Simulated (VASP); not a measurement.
# Ni (Im-3m) in VASP: a series of runs

Aim: see how the results for Ni move with the level of theory and the settings. Levels: PBEsol, BLYP+D4, PBE+D4+U. Tasks: single point.

All numbers are computed with VASP 6.6.1; they aren't measurements. Logs are shortened: lines on timing, memory, paths and dates and some standing lists are left out, and cuts for length are marked.

**1. The cell of the first run**

The structure is cubic, space group Im-3m (No. 229). The conventional cell has a = 2.786 Å, b = 2.786 Å, c = 2.786 Å, α = 90.00°, β = 90.00°, γ = 90.00°. Ni (site symmetry m-3m) has 14 Ni at 2.41 to 2.79 Å within 3.2 Å.

**2. Single point, PBEsol, collinear spin, ferromagnetic start**

File INCAR:

```
PREC     = Accurate       # precision mode
ENCUT    = 520            # plane-wave cutoff, eV
EDIFF    = 1E-6           # SCF threshold, eV
ISMEAR   = -1             # smearing method
SIGMA    = 0.05           # smearing width, eV
LREAL    = False          # projectors in reciprocal space
LASPH    = True           # aspherical terms in the spheres
NELM     = 150            # most SCF steps
ALGO     = Normal         # electronic algorithm
ISIF     = 2              # what is computed and relaxed
LWAVE    = False          # write WAVECAR
LCHARG   = False          # write CHGCAR
ISPIN    = 2              # spin polarisation
MAGMOM   = 1              # initial moments
LORBIT   = 11             # projections on sites
LMAXMIX  = 4              # l up to which the mixer works
GGA      = PS             # functional
NBANDS   = 15             # bands
```

File KPOINTS:

```
regular mesh
0
Gamma
  13 13 13
```

File POSCAR:

```
Ni
1.0
   -1.3928794157      1.3928794157      1.3928794157
    1.3928794157     -1.3928794157      1.3928794157
    1.3928794157      1.3928794157     -1.3928794157
Ni
1
Direct
    0.0000000000      0.0000000000      0.0000000000
```

Potentials or basis: VASP PAW PBE potentials, release 64 (Ni).

Command:

```console
> cat potpaw_PBE.64/Ni/POTCAR > POTCAR
> mpirun -np 1 vasp_std > vasp.out
```

OUTCAR:

```text
PREC = Accurate
   ENCUT = 520
   EDIFF = 1E-6
   ISMEAR = -1
   LREAL = False
   LASPH = True
   NELM = 150
   ISIF = 2
   ISPIN = 2
   LORBIT = 11
   GGA = PS

 ion  position               nearest neighbor table
   1  0.000  0.000  0.000-

  LATTYP: Found a body centered cubic cell.
 ALAT       =     2.7857588314

  Lattice vectors:

 A1 = (  -1.3928794157,   1.3928794157,   1.3928794157)
 A2 = (   1.3928794157,  -1.3928794157,   1.3928794157)
 A3 = (   1.3928794157,   1.3928794157,  -1.3928794157)

Analysis of symmetry for initial positions (statically):
=====================================================================
 Subroutine PRICEL returns:
 Original cell was already a primitive cell.

 Routine SETGRP: Setting up the symmetry group for a
 body centered cubic supercell.

 Subroutine GETGRP returns: Found 48 space group operations
 (whereof 48 operations were pure point group operations)
 out of a pool of 48 trial point group operations.

The static configuration has the point symmetry O_h .

Analysis of symmetry for dynamics (positions and initial velocities):
=====================================================================
 Subroutine PRICEL returns:
 Original cell was already a primitive cell.

 Routine SETGRP: Setting up the symmetry group for a
 body centered cubic supercell.

 Subroutine GETGRP returns: Found 48 space group operations
 (whereof 48 operations were pure point group operations)
 out of a pool of 48 trial point group operations.

The dynamic configuration has the point symmetry O_h .

Analysis of structural, dynamic, and magnetic symmetry:
=====================================================================
 Subroutine PRICEL returns:
 Original cell was already a primitive cell.

 Routine SETGRP: Setting up the symmetry group for a
 body centered cubic supercell.

 Subroutine GETGRP returns: Found 48 space group operations
 (whereof 48 operations were pure point group operations)
 out of a pool of 48 trial point group operations.

The overall configuration has the point symmetry O_h .

 Subroutine INISYM returns: Found 48 space group operations
 (whereof 48 operations are pure point group operations),
 and found     1 'primitive' translations

----------------------------------------------------------------------------------------

                                     Primitive cell

  volume of cell :      10.8094

  direct lattice vectors                    reciprocal lattice vectors
    -1.392879416  1.392879416  1.392879416     0.000000000  0.358968619  0.358968619
     1.392879416 -1.392879416  1.392879416     0.358968619  0.000000000  0.358968619
     1.392879416  1.392879416 -1.392879416     0.358968619  0.358968619  0.000000000

  length of vectors
     2.412537917  2.412537917  2.412537917     0.507658289  0.507658289  0.507658289

  position of ions in fractional coordinates (direct lattice)
     0.000000000  0.000000000  0.000000000

  ion indices of the primitive-cell ions
   primitive index   ion index
                 1           1

----------------------------------------------------------------------------------------

 KPOINTS: regular mesh

Automatic generation of k-mesh.
 Grid dimensions read from file:
 generate k-points for:   13   13   13

 Generating k-lattice:

  Cartesian coordinates                     Fractional coordinates (reciprocal lattice)
     0.000000000  0.027612971  0.027612971     0.076923077  0.000000000  0.000000000
     0.027612971  0.000000000  0.027612971     0.000000000  0.076923077  0.000000000
     0.027612971  0.027612971  0.000000000     0.000000000  0.000000000  0.076923077

  Length of vectors
     0.039050638  0.039050638  0.039050638

  Shift w.r.t. Gamma in fractional coordinates (k-lattice)
     0.000000000  0.000000000  0.000000000

 Subroutine IBZKPT returns following result:
 ===========================================

 Found     84 irreducible k-points:

 Following reciprocal coordinates:
            Coordinates               Weight
  0.000000  0.000000  0.000000      1.000000
  0.076923  0.000000  0.000000     12.000000
  0.153846  0.000000  0.000000     12.000000
  0.230769  0.000000  0.000000     12.000000
  0.307692  0.000000  0.000000     12.000000
  0.384615  0.000000  0.000000     12.000000
[... 16 lines left out ...]
  0.153846  0.076923  0.076923     24.000000
  0.230769  0.076923  0.076923     24.000000
 [... further k-points ...]
   k-points           NKPTS =     84   k-points in BZ     NKDIM =     84   number of bands    NBANDS=     15
   number of dos      NEDOS =    301   number of ions     NIONS =      1
   total plane-waves  NPLWV =   5832
   dimension x,y,z NGX =    18 NGY =   18 NGZ =   18
   dimension x,y,z NGXF=    36 NGYF=   36 NGZF=   36
   ions per type =               1
   NGX,Y,Z   is equivalent  to a cutoff of  12.40, 12.40, 12.40 a.u.
   NGXF,Y,Z  is equivalent  to a cutoff of  24.81, 24.81, 24.81 a.u.
 SYSTEM =  unknown system
   PREC   = accura    normal or accurate (medium, high low for compatibility)
   ISTART =      0    job   : 0-new  1-cont  2-samecut
   ICHARG =      2    charge: 1-file 2-atom 10-const
   ISPIN  =      2    spin polarized calculation?
   LNONCOLLINEAR =      F non collinear calculations
   LSORBIT =      F    spin-orbit coupling
   LASPH  =      T    aspherical Exc in radial PAW
   ENCUT  =  520.0 eV  38.22 Ry    6.18 a.u.   4.49  4.49  4.49*2*pi/ulx,y,z
   NELM   =    150;   NELMIN=  2; NELMDL= -5     # of ELM steps
   EDIFF  = 0.1E-05   stopping-criterion for ELM
   LREAL  =      F    real-space projection
   EDIFFG = 0.1E-04   stopping-criterion for IOM
   NSW    =      0    number of steps for IOM
   IBRION =     -1    ionic relax: 0-MD 1-quasi-New 2-CG
   NFREE  =      0    steps in history (QN), initial steepest desc. (CG)
   ISIF   =      2    stress and relaxation
   ISYM   =      2    0-nonsym 1-usesym 2-fastsym
   POTIM  = 0.5000    time-step for ionic-motion
   TEBEG  =    0.0;   TEEND  =   0.0 temperature during run
   PSTRESS=    0.0 pullay stress
   NELECT =      10.0000    total number of electrons
   NUPDOWN=      -1.0000    fix difference up-down
   EMIN   =  10.00;   EMAX   =-10.00  energy-range for DOS
   EFERMI =   0.00;   METHOD = LEGACY
   ISMEAR =    -1;   SIGMA  =   0.05  broadening in eV -4-tet -1-fermi 0-gaus
   EFERMI_NEDOS =   21; number of points for ismear=-14 and -15
   IALGO  =     38    algorithm
   IMIX   =      4    mixing-type and parameters
     AMIX     =   0.40;   BMIX     =  1.00
     AMIX_MAG =   1.60;   BMIX_MAG =  1.00
  volume/ion in A,a.u.               =      10.81        72.95
  Fermi-wavevector in a.u.,A,eV,Ry     =   1.595174  3.014441 34.621101  2.544579
  Thomas-Fermi vector in A             =   2.693134
   LORBIT       =     11    0 simple, 1 ext, 2 COOP (PROOUT), +10 PAW based schemes
   GGA     = PS    functional components
   LHFCALC =     F    Hartree Fock is set to
   AEXX    =    0.0000 exact exchange contribution
   IVDW    =     0    specifies the selected vdW correction
   LEPSILON=     F    determine dielectric tensor
   LRPA    =     F    only Hartree local field effects (RPA)
 spin polarized calculation
  energy-cutoff  :      520.00
  volume of cell :       10.81
 maximum number of plane-waves:       321
 NGX is ok and might be reduce to    18

 number of electron      10.0000000 magnetization       1.0000000

 number of electron       9.9999991 magnetization       0.5889417

 Free energy of the ion-electron system (eV)
  ---------------------------------------------------
  ext. energy  EPLUGINS =         0.00000000
  ---------------------------------------------------
  free energy    TOTEN  =        -6.03252024 eV

  energy without entropy =       -6.01714738  energy(sigma->0) =       -6.02483381

 E-fermi :   9.1438     XC(G=0): -13.4695

 val. band max:        9.1163662761   @ k =   0.3846   0.2308   0.0000
 cond. band min:       9.1478525724   @ k =  -0.3077   0.3846   0.0769
 fundamental gap:      0.0314862963
 Fermi energy:         9.1438091482

 spin component 1

 k-point     1 :       0.0000    0.0000    0.0000
  band No.  band energies     occupation
      1       0.1695      1.00000
      2       6.8296      1.00000
      3       6.8296      1.00000
      4       6.8296      1.00000
      5       8.2484      1.00000
      6       8.2484      1.00000
      7      35.6503      0.00000
      8      35.6503      0.00000
      9      35.6503      0.00000
     10      40.5745      0.00000
     11      40.5745      0.00000
     12      41.5893      0.00000
     13      41.5893      0.00000
     14      41.5893      0.00000
     15      42.3290      0.00000
[... 397 lines left out ...]
 k-point    24 :       0.2308    0.0769    0.0769
  band No.  band energies     occupation
      1       3.8457      1.00000
      2       6.1258      1.00000
      3       6.4545      1.00000
      4       8.1247      1.00000
      5       8.3258      1.00000
      6       8.8934      0.99336
      7      22.2906      0.00000
      8      26.9211      0.00000
      9      28.2287      0.00000
     10      37.0949      0.00000
     11      40.5778      0.00000
     12      43.3209      0.00000
     13      45.2971      0.00000
     14      48.7903      0.00000
     15      51.7179      0.00000

 [... further k-points ...]

 spin component 2

 k-point     1 :       0.0000    0.0000    0.0000
  band No.  band energies     occupation
      1       0.1832      1.00000
      2       7.5057      1.00000
      3       7.5057      1.00000
      4       7.5057      1.00000
      5       8.7955      0.99906
      6       8.7955      0.99906
      7      35.5845      0.00000
      8      35.5845      0.00000
      9      35.5845      0.00000
     10      40.5445      0.00000
     11      40.5445      0.00000
     12      41.7841      0.00000
     13      41.7841      0.00000
     14      41.7841      0.00000
     15      42.5017      0.00000
[... 397 lines left out ...]
 k-point    24 :       0.2308    0.0769    0.0769
  band No.  band energies     occupation
      1       3.9496      1.00000
      2       6.7428      1.00000
      3       6.9811      1.00000
      4       8.7060      0.99984
      5       8.8852      0.99436
      6       9.5767      0.00017
      7      22.4613      0.00000
      8      27.0019      0.00000
      9      28.3728      0.00000
     10      37.1044      0.00000
     11      40.6843      0.00000
     12      43.3589      0.00000
     13      45.3564      0.00000
     14      48.8716      0.00000
     15      51.8636      0.00000

 [... further k-points ...]
[... 5 lines left out ...]
  --------------------------------------------------------------------------------------
  -------------------------------------------------------------------------------------
  Total       -0.4320135     -0.4320135     -0.4320135      0.0000000     -0.0000000      0.0000000
  in kB      -64.0335158    -64.0335158    -64.0335158      0.0000000     -0.0000000      0.0000000
  external PRESSURE =     -64.0335158 kB  Pullay stress =       0.0000000 kB

 VOLUME and BASIS-vectors are now :
 -----------------------------------------------------------------------------
  energy-cutoff  :      520.00
  volume of cell :       10.81
      direct lattice vectors                 reciprocal lattice vectors
    -1.392879416  1.392879416  1.392879416     0.000000000  0.358968619  0.358968619
     1.392879416 -1.392879416  1.392879416     0.358968619  0.000000000  0.358968619
     1.392879416  1.392879416 -1.392879416     0.358968619  0.358968619  0.000000000

 POSITION                                       TOTAL-FORCE (eV/Angst)
 -----------------------------------------------------------------------------------
      0.00000      0.00000      0.00000         0.000000      0.000000     -0.000000
 -----------------------------------------------------------------------------------
    total drift:                                0.000000      0.000000      0.000000

  FREE ENERGIE OF THE ION-ELECTRON SYSTEM (eV)
  ---------------------------------------------------
  free  energy   TOTEN  =        -6.0325202421 eV

  energy  without entropy=       -6.0171473819  energy(sigma->0) =       -6.02483381

 total charge

# of ion       s       p       d       tot
------------------------------------------
    1        0.497   0.501   8.330   9.328

 magnetization (x)

# of ion       s       p       d       tot
------------------------------------------
    1       -0.003  -0.014   0.612   0.594
```

Wall time 20 s (1 thread of Intel Xeon Platinum 8488C (Sapphire Rapids), shared host); peak memory 0.14 GiB.

What came out:

| Property | Result |
| --- | --- |
| Free energy | -6.0325 eV |
| Pressure | -6.4 GPa |
| Net moment | 0.59 μB per cell |
| Site moments | Ni +0.59 μB |
| Valence electrons inside the program's atomic spheres | Ni 9.33 |

Levels at points of the mesh, in eV from the Fermi level:
Spin up:
| k point | band 2 | band 3 | band 4 | band 5 | band 6 | band 7 | band 8 | band 9 |
| --- | --- | --- | --- | --- | --- | --- | --- | --- |
| (0.00, 0.00, 0.00) | -2.31 | -2.31 | -2.31 | -0.90 | -0.90 | 26.51 | 26.51 | 26.51 |
Spin down:
```
           k point  band 2  band 3  band 4  band 5  band 6  band 7  band 8  band 9
(0.00, 0.00, 0.00)   -1.64   -1.64   -1.64   -0.35   -0.35   26.44   26.44   26.44
```

Caveat: the PAW data sets were made with another functional, which shifts forces and pressure a little.

**3. Single point, BLYP+D4, collinear spin, ferromagnetic start**

File INCAR:

```
SYSTEM = Ni
  PREC = Accurate
  ENCUT = 520
  EDIFF = 1E-7
  ISMEAR = -1
  SIGMA = 0.05
  LREAL = .FALSE.
  LASPH = .TRUE.
  NELM = 150
  ALGO = Normal
  ISIF = 2
  LWAVE = .FALSE.
  LCHARG = .TRUE.
  ISPIN = 2
  MAGMOM = 1
  LORBIT = 11
  LMAXMIX = 4
  GGA = B5
  ALDAX = 1.0
  AGGAX = 1.0
  AGGAC = 1.0
  ALDAC = 0.0
  IVDW = 13
  VDW_S6 = 1.0
  VDW_S8 = 2.34076671
  VDW_A1 = 0.44488865
  VDW_A2 = 4.0933009
  LELF = .TRUE.
  LVHAR = .TRUE.
  NBANDS = 15
```

File KPOINTS:

```
Automatic mesh
0
G
  13 13 13
  0 0 0
```

File POSCAR:

```
Ni
1.0
   -1.3932543222      1.3932543222      1.3932543222
    1.3932543222     -1.3932543222      1.3932543222
    1.3932543222      1.3932543222     -1.3932543222
Ni
1
Direct
    0.0000000000      0.0000000000      0.0000000000
```

Potentials or basis: VASP PAW PBE potentials, release 64 (Ni).

Command:

```console
> cat potpaw_PBE.64/Ni/POTCAR > POTCAR
> mpirun -np 1 vasp_std > vasp.out
```

Wall time 46 s (1 thread of Intel Xeon 8259CL, shared host); peak memory 0.14 GiB.

It converged, with:

```yaml
Free_energy: -5.3878 eV
Pressure: 0.0 GPa
Net_moment: 0.55 μB per cell
Site_moments: Ni +0.55 μB
Valence_electrons_inside_the_program's_atomic_spheres: Ni 9.37
Dispersion_energy_per_atom: -0.887 eV
```

Levels at points of the mesh, in eV from the Fermi level:
Spin up:
| k point | band 2 | band 3 | band 4 | band 5 | band 6 | band 7 | band 8 | band 9 |
| --- | --- | --- | --- | --- | --- | --- | --- | --- |
| (0.00, 0.00, 0.00) | -2.28 | -2.28 | -2.28 | -0.86 | -0.86 | 26.89 | 26.89 | 26.89 |
Spin down:
| k point | band 2 | band 3 | band 4 | band 5 | band 6 | band 7 | band 8 | band 9 |
| --- | --- | --- | --- | --- | --- | --- | --- | --- |
| (0.00, 0.00, 0.00) | -1.63 | -1.63 | -1.63 | -0.40 | -0.40 | 26.83 | 26.83 | 26.83 |

Caveat: the PAW data sets were made with another functional, which shifts forces and pressure a little; pairwise dispersion overbinds metals, which lowers pressure and volume.

**4. Single point, PBE+D4+U**

This run uses another cell than the first one, of 10.54 Å³/atom, 0.975 times its volume.

File INCAR:

```
SYSTEM = Ni
  ALGO = Normal
  EDIFF = 1E-7
  ENCUT = 520
  GGA = PE
  ISIF = 2
  ISMEAR = -1
  IVDW = 13
  LASPH = .TRUE.
  LCHARG = .FALSE.
  LDAU = .TRUE.
  LDAUJ = 0
  LDAUL = 2
  LDAUPRINT = 1
  LDAUTYPE = 2
  LDAUU = 7
  LMAXMIX = 4
  LREAL = .FALSE.
  LWAVE = .FALSE.
  NBANDS = 11
  NELM = 150
  PREC = Accurate
  SIGMA = 0.02
```

File KPOINTS:

```
k-points
0
G
  13 13 13
  0 0 0
```

File POSCAR:

```
Ni
1.0
   -1.3810230586      1.3810230586      1.3810230586
    1.3810230586     -1.3810230586      1.3810230586
    1.3810230586      1.3810230586     -1.3810230586
Ni
1
Direct
    0.0000000000      0.0000000000      0.0000000000
```

Command:

```console
> cat potpaw_PBE.64/Ni/POTCAR > POTCAR
> mpirun -np 1 vasp_std > vasp.out
```

Run time: 26 s. Hardware: 1 thread of Intel Xeon 6975P-C, shared host; peak memory 0.09 GiB.

The run converged. Its results:

```yaml
Free_energy: -1.5693 eV
Pressure: -19.7 GPa
Band_gap_on_the_k_mesh: zero (band 5 reaches 8.54 eV, above the bottom of band 6 at 6.89 eV)
Dispersion_energy_per_atom: -0.469 eV
```

Levels at points of the mesh, in eV from the Fermi level:
| k point | band 1 | band 2 | band 3 | band 4 | band 5 | band 6 | band 7 | band 8 | band 9 | band 10 |
| --- | --- | --- | --- | --- | --- | --- | --- | --- | --- | --- |
| (0.00, 0.00, 0.00) | -7.55 | -2.12 | -2.12 | -2.12 | -1.30 | -1.30 | 28.26 | 28.26 | 28.26 | 30.76 |

Eigenvalues of the final occupation matrices:
```
    site  spin  trace               eigenvalues
site 1 d     1   4.38  0.84 0.84 0.84 0.93 0.93
site 1 d     2   4.38  0.84 0.84 0.84 0.93 0.93
```

Caveat: the run has no spin polarisation; U without spin polarisation on a metal has little footing; pairwise dispersion overbinds metals, which lowers pressure and volume; the U is typed as a test and isn't derived for this compound.

**5. Overview**

| level | spin | U | cell | smearing | gap on the mesh (eV) | pressure (GPa) | moment (μB) |
| --- | --- | --- | --- | --- | --- | --- | --- |
| PBEsol | collinear, ferromagnetic start | - | a = 2.413 Å, angles 109.5°, 1 atom | fermi-dirac 0.05 eV | none | -6.4 | 0.59 |
| BLYP+D4 | collinear, ferromagnetic start | - | a = 2.413 Å, angles 109.5°, 1 atom | fermi-dirac 0.05 eV | none | 0.0 | 0.55 |
| PBE+D4+U | off | Ni d U = 7.0 eV | a = 2.392 Å, angles 109.5°, 1 atom | fermi-dirac 0.02 eV | none | -19.7 | - |

Alike in all rows: task single point; potentials or basis VASP PAW PBE potentials, release 64 (Ni); k mesh 13 × 13 × 13; cutoff (eV) 520.

Caveats: the PAW data sets were made with another functional, which shifts forces and pressure a little (some runs); pairwise dispersion overbinds metals, which lowers pressure and volume (some runs); U without spin polarisation on a metal has little footing (some runs); the U is typed as a test and isn't derived for this compound (some runs).

Absolute energies hang on the potentials; compare differences alone.
